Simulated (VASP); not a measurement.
Hf6TaO16 (a cell with a defect), 23 atoms in the cell. The cell holds a defect, 23 atoms: a = 7.192 Å, b = 7.352 Å, c = 7.330 Å, α = 58.66°, β = 60.82°, γ = 60.52°. 

```yaml
Program: VASP 6.6.1
Task: single point
Functional: PBE
Potentials_or_basis: VASP PAW PBE potentials, release 64 (Hf_pv, Ta_pv, O)
Cutoff: 520 eV
k_mesh: 1 × 1 × 1
Occupations: fermi-dirac, width 0.01 eV
Spin: no spin polarisation
Dipole_correction: no
Charge: -3
Further_INCAR_settings: ALGO = Normal; EDIFF = 1e-06; NBANDS = 100; NELECT = 170.0
```

Potentials or basis: VASP PAW PBE potentials, release 64 (Hf_pv, Ta_pv, O).

Command:

```sh
$ cat potpaw_PBE.64/Hf_pv/POTCAR potpaw_PBE.64/Ta_pv/POTCAR potpaw_PBE.64/O/POTCAR > POTCAR
$ mpirun -np 1 vasp_gam > vasp.out
```

Hardware: 1 thread of AMD EPYC 7R43 64-Core Processor (Zen 3), on a shared host.

Problem. How long does it take, and how much memory?

Solution. Wall time 73 s on 1 thread of AMD EPYC 7R43 64-Core Processor (Zen 3), on a shared host, peak memory 0.36 GiB. Counts: scf iterations 17, k points 1.
